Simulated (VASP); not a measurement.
The system is SiAsPb.

```
CELL_PARAMETERS angstrom
3.77402 0.00000 0.00000
0.00000 3.77402 0.00000
0.00000 0.00000 8.47456
ATOMIC_POSITIONS crystal
Si 0.00000 0.00000 0.00000
Si 0.50000 0.50000 0.00000
As 0.50000 0.00000 0.60900
As 0.00000 0.50000 0.39100
Pb 0.50000 0.00000 0.25600
Pb 0.00000 0.50000 0.74400
```

```yaml
Program: VASP 6.6.1
Task: relaxation of cell and atoms
Functional: PBE
Potentials_or_basis: VASP PAW PBE potentials, release 64 (Si, As, Pb_d)
Cutoff: 600 eV
k_mesh: 5 × 5 × 2
Occupations: fermi-dirac, width 0.1 eV
Spin: no spin polarisation
```

At the start: pressure 12.7 GPa; volume 20.12 Å³/atom.

Question: How do energy, volume and symmetry change on relaxing?

Answer: Over 30 steps the energy falls by 402.4 meV/atom and the volume is 23.37 Å³/atom (+16.2 %); space group P4/nmm (No. 129, to 0.1 Å) before and after.

Step by step:
| step | energy change (eV) | largest force (eV/Å) | pressure (GPa) | volume (Å³) |
| --- | --- | --- | --- | --- |
| 1 | 0.0000 | 0.8953 | 12.69 | 120.71 |
| 2 | -0.8465 | 0.5594 | -3.73 | 150.58 |
| 3 | -0.9137 | 0.6322 | -1.21 | 142.92 |
| 4 | -1.0793 | 0.6597 | -0.81 | 141.40 |
| 5 | -1.4180 | 0.8158 | 1.25 | 136.07 |
| 6 | -1.5485 | 0.7439 | -0.59 | 140.09 |
| 7 | -1.6432 | 1.0009 | -2.13 | 144.35 |
| 8 | -1.8431 | 1.1399 | -4.32 | 152.87 |
| 9 | -1.4025 | 0.7111 | -5.38 | 169.90 |
| 10 | -1.9454 | 0.8811 | -4.56 | 155.06 |
| 11 | -1.9894 | 0.7487 | -4.41 | 155.07 |
| 12 | -2.0609 | 0.4002 | -3.96 | 155.08 |
| 13 | -2.0674 | 0.3793 | -3.71 | 155.07 |
| 14 | -2.1130 | 0.4066 | -3.26 | 153.25 |
| 15 | -2.2157 | 0.4932 | -1.73 | 147.85 |
| 16 | -2.2478 | 0.6762 | 2.12 | 137.41 |
| 17 | -2.2647 | 0.6068 | 0.53 | 141.34 |
| 18 | -2.2841 | 0.5863 | 0.46 | 141.20 |
| 19 | -2.3303 | 0.5195 | 0.29 | 140.75 |
| 20 | -2.3603 | 0.3859 | 0.27 | 139.73 |
| 21 | -2.3872 | 0.2540 | -0.07 | 140.21 |
| 22 | -2.4081 | 0.1210 | -0.57 | 141.14 |
| 23 | -2.4082 | 0.1319 | -0.61 | 141.22 |
| 24 | -2.4120 | 0.0446 | 0.44 | 139.05 |
| 25 | -2.4128 | 0.0718 | 0.13 | 139.69 |
| 26 | -2.4137 | 0.0480 | 0.08 | 139.93 |
| 27 | -2.4141 | 0.0175 | -0.03 | 140.39 |
| 28 | -2.4141 | 0.0141 | -0.02 | 140.27 |
| 29 | -2.4141 | 0.0162 | -0.01 | 140.25 |
| 30 | -2.4142 | 0.0094 | 0.01 | 140.23 |

Final structure:
```
Si As Pb
1.0
     3.60808    0.00000    0.00000
     0.00000    3.60808    0.00000
     0.00000    0.00000   10.77196
Si As Pb
2 2 2
Direct
  0.00000 0.00000 0.00000
  0.50000 0.50000 0.00000
  0.50000 0.00000 0.54209
  0.00000 0.50000 0.45791
  0.50000 0.00000 0.23761
  0.00000 0.50000 0.76239
```

Caveat: the k points lie up to 0.35 Å⁻¹ apart in the final cell, too coarse for converged energies and pressures of a metal; the volume moved by over 15 % at a fixed basis, so the end points are rough.

Run time: the PBE cell relaxation behind this (6 atoms in its input) took 8.2 min of wall time on one MPI rank of AMD EPYC 9R45 (Zen 5). The command was `mpirun -np 1 vasp_std > vasp.out`. The host was shared, so the time is rough.
